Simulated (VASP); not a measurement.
Set up this calculation in VASP 6.6.1, as the native input.

| Property | Result |
| --- | --- |
| Task | single point |
| Functional | LDA |
| Potentials or basis | VASP PAW LDA potentials, release 64 (Sn_d, O) |
| Cutoff | 520 eV |
| k mesh | 10 × 10 × 10 |
| Occupations | gaussian, width 0.05 eV |
| Spin | no spin polarisation |
| Dipole correction | no |
| Further INCAR settings | ALGO = Normal; EDIFF = 1e-06; NBANDS = 35 |

The structure of SnO2 lies in POSCAR:

```
SnO2
1.0
   -1.9543930179      1.9808799946      5.1275090381
    2.0099760150     -2.0090421092      5.1601996056
    1.9612437412      2.0158928325     -5.1385023425
Sn O
2 4
Direct
    0.7568116096      0.2661921351      0.5471078894
   -0.0391477028     -0.0308966575     -0.0855432312
    0.8237206358      0.8197573034      0.0296386048
    0.9405552417      0.4373381085      0.4942965282
    0.2000644064      0.2113704650      0.0173418763
    0.5679958093      0.0462386455      0.4971583324
```

This cell differs from its parent crystal: atoms moved at random and the cell strained at random.

The input as run:

INCAR

```
ALGO     = Normal         # electronic algorithm
EDIFF    = 1E-6           # SCF threshold, eV
ENCUT    = 520            # plane-wave cutoff, eV
GGA      = CA             # functional
ISIF     = 2              # what is computed and relaxed
ISMEAR   = 0              # smearing method
KPAR     = 4            
LASPH    = T              # aspherical terms in the spheres
LCHARG   = F              # write CHGCAR
LREAL    = F              # projectors in reciprocal space
LWAVE    = F              # write WAVECAR
NBANDS   = 35             # bands
NELM     = 60             # most SCF steps
PREC     = Accurate       # precision mode
SIGMA    = 0.05           # smearing width, eV
```

KPOINTS

```
k-points
0
Gamma
  10 10 10
```

Potentials or basis: VASP PAW LDA potentials, release 64 (Sn_d, O).

Command:

```sh
$ cat potpaw_LDA.64/Sn_d/POTCAR potpaw_LDA.64/O/POTCAR > POTCAR
$ mpirun -np 4 vasp_std > vasp.out
```

It gave:

```yaml
Pressure: 9.3 GPa
Largest_force: 6.368 eV/Å
Band_gap_on_the_k_mesh: 1.53 eV (least direct gap 1.59 eV)
```

Caveat: the cell differs from its parent crystal (atoms moved at random and the cell strained at random); the stress differs along the axes, from -5 to 17 GPa; spin-orbit coupling is left out, which moves the levels of the heavy elements; forces of over 1 eV/Å act on the atoms, so gaps and moduli don't describe the material at rest.

It took 27 min on 4 MPI ranks on Oxide Virtual Turin-like Processor, with other jobs on the host, peak memory 1.1 GiB a rank.
